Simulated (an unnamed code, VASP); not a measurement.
**One calculation of BN, two programs**

Contents of INCAR:

```
SYSTEM = BN
  PREC = Accurate
  ENCUT = 520
  EDIFF = 1E-6
  ISMEAR = 0
  SIGMA = 0.05
  LREAL = .False.
  LASPH = .True.
  NELM = 100
  ALGO = Normal
  ISIF = 2
  LWAVE = .False.
  LCHARG = .False.
  GGA = CA
  NBANDS = 16
```

The input KPOINTS:

```
Automatic mesh
0
Gamma
  12 12 4
  0 0 0
```

File POSCAR:

```
BN
1.0
    2.3709920293      0.0000000000      0.0000000000
   -1.1854960146      2.0533393295      0.0000000000
    0.0000000000      0.0000000000      6.9820973278
B N
2 2
Direct
    0.3333333333      0.6666666667      0.2500000000
    0.6666666667      0.3333333333      0.7500000000
    0.3333333333      0.6666666667      0.7500000000
    0.6666666667      0.3333333333      0.2500000000
```

Input for the unnamed code:

```yaml
crystal:
  lattice:
    - [2.3709920293, 0.0, 0.0]
    - [-1.1854960146, 2.0533393295, 0.0]
    - [0.0, 0.0, 6.9820973278]
  atoms:
    - { symbol: B, position: [0.3333333333, 0.6666666667, 0.25] }
    - { symbol: B, position: [0.6666666667, 0.3333333333, 0.75] }
    - { symbol: "N", position: [0.3333333333, 0.6666666667, 0.75] }
    - { symbol: "N", position: [0.6666666667, 0.3333333333, 0.25] }
basis:
  ecutwfc: 520.0
kpoints:
  mp_grid: { grid: [12, 12, 4] }
hamiltonian:
  xc: lda
  pseudopotentials: { kind: paw, paw: { folder: soft_1 } }
scf:
  occupations: { method: gaussian, width: 0.05 }
output:
  forces: true
  stress: true
  eigenvalues: true
```

Alike in both runs: task single point; functional LDA; k mesh 12 × 12 × 4; occupations gaussian, width 0.05 eV; no spin polarisation.

|  | VASP | unnamed code |
| --- | --- | --- |
| version | VASP 6.6.1 | unnamed code |
| potentials or method | VASP PAW LDA potentials, release 64 (B, N), cutoff 520 eV | scalar-relativistic, plane waves, PAW |
| valence electrons in the cell | 16 | 16 |

The unnamed code gave:

| Quantity | Value |
| --- | --- |
| gap on the k mesh at the Fermi level (eV) | 4.42 |
| least direct gap on the mesh (eV) | 4.91 |

Task: Which values does VASP return?

Result: gap on the k mesh at the Fermi level (eV): 4.40; least direct gap on the mesh (eV): 4.91.

LDA's correlation is that of Perdew and Zunger in VASP and of Perdew and Wang (1992) in the unnamed code.

Cost of the runs:

- unnamed code: 1.3 s of wall time on 1 thread of an Intel Xeon 6975P-C (Granite Rapids), started by `dft run input.yaml --threads 1 --pin off --max-ram 2048MiB --backend cpu --events-out ev --progress --plain --runs-dir out`.

Each run was timed once on a host shared with other jobs, which can slow it. A time includes anything else that the run computed. The unnamed code was a development build. These times show the scale of the cost.
